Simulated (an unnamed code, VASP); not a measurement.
# P: VASP beside the unnamed code

```xyz
8
Lattice="3.2962 0.0000 0.0000 0.0000 4.4392 0.0000 0.0000 0.0000 21.7462" Properties=species:S:1:pos:R:3 pbc="T T T"
P     1.6481    4.0729    4.5000
P     0.0000    2.5858    4.5000
P     1.6481    0.3663    6.6231
P     0.0000    1.8533    6.6231
P     2.4721    1.4760   11.3831
P     0.8240   -0.0110   11.3831
P     2.4721   -2.2306   13.5062
P     0.8240   -0.7435   13.5062
```

Alike in both runs: task single point; functional PBE; dispersion D3(BJ); k mesh 8 × 6 × 1; occupations gaussian, width 0.05 eV; no spin polarisation.

|  | VASP | unnamed code |
| --- | --- | --- |
| version | VASP 6.6.1 | unnamed code |
| potentials or method | VASP PAW PBE potentials, release 64 (P) | scalar-relativistic, plane waves, PAW |
| plane-wave cutoff (eV) | 520 | 420 |
| valence electrons in the cell | 40 | 40 |

The unnamed code gave:

- gap on the k mesh at the Fermi level (eV): 0.51
- least direct gap on the mesh (eV): 0.51
- rms of the force components (eV/Å): 0.018

Task: What did VASP give for the same quantities?

Result: gap on the k mesh at the Fermi level (eV): 0.53; least direct gap on the mesh (eV): 0.53; rms of the force components (eV/Å): 0.028.

Atom by atom the forces differ by 0.030 eV/Å (rms over components).

Cost of the runs:

|  | VASP | unnamed code |
| --- | --- | --- |
| wall time | not given | 23 s |
| run on | 1 core | 1 thread |
| processor | Intel Xeon 6975P-C (Granite Rapids) | Arm Neoverse V1 |
| launch command | `mpirun -np 1 vasp_std > vasp.out` | `dft run input.yaml --threads 1 --pin off --max-ram 3072MiB --backend cpu --events-out ev --progress --plain --runs-dir out` |

Each run was timed once on a host shared with other jobs, which can slow it. A time includes anything else that the run computed. The unnamed code was a development build.
